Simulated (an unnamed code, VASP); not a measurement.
One calculation of Zr, two programs

File INCAR:

```
SYSTEM = Zr
PREC = Accurate ; ENCUT = 500
EDIFF = 1E-6 ; ISMEAR = 0
SIGMA = 0.1 ; LREAL = .False.
LASPH = .True. ; NELM = 120
ALGO = Normal ; ISIF = 2
LWAVE = .False. ; LCHARG = .False.
GGA = PE ; NBANDS = 12
GGA_COMPAT = .False.
```

File KPOINTS:

```
regular mesh
0
Gamma
  15 15 15
  0 0 0
```

POSCAR

```
Zr
1.0
   -1.7439712000      1.7439712000      1.6715712000
    1.8163712000     -1.8163712000      1.8163712000
    1.6715712000      1.7439712000     -1.7439712000
Zr
1
Direct
    0.0000000000      0.0000000000      0.0000000000
```

Input for the unnamed code:

```yaml
crystal:
  lattice:
    - [-1.7439712, 1.7439712, 1.6715712]
    - [1.8163712, -1.8163712, 1.8163712]
    - [1.6715712, 1.7439712, -1.7439712]
  atoms:
    - { symbol: Zr, position: [0.0, 0.0, 0.0] }
basis:
  ecutwfc: 420
kpoints:
  mp_grid: { grid: [15, 15, 15] }
hamiltonian:
  xc: pbe
scf:
  occupations: { method: gaussian, width: 0.1 }
output:
  forces: true
  stress: true
  eigenvalues: true
  populations: true
```

Alike in both runs: task single point; functional PBE; k mesh 15 × 15 × 15; occupations gaussian, width 0.1 eV; no spin polarisation.

```csv
,VASP,unnamed code
version,VASP 6.6.1,unnamed code
potentials or method,"VASP PAW PBE potentials, release 64 (Zr_sv)","scalar-relativistic, plane waves, PAW"
plane-wave cutoff (eV),500,420
valence electrons in the cell,12,12
```

|  | VASP | unnamed code | unnamed code less VASP |
| --- | --- | --- | --- |
| gap on the k mesh at the Fermi level (eV) | none | none | - |
| pressure (GPa) | 7.3 | 7.2 | -0.08 |
| traceless stress, the component that is largest in VASP (GPa) | 1.41 | 1.40 | -0.008 |

A gap of «none» marks a metal or a gap that the smearing closes.

Time and hardware:

- unnamed code: 2.6 s of wall time on 1 thread (processor not recorded), started by `dft run input.yaml --threads 1 --pin off --max-ram 1331MiB --backend cpu --events-out ev --progress --plain --runs-dir out`.

Each time is that of a single run on a host shared with other jobs, which can slow it. A time includes anything else that the run computed. The unnamed code was a development build. These times show the scale of the cost.
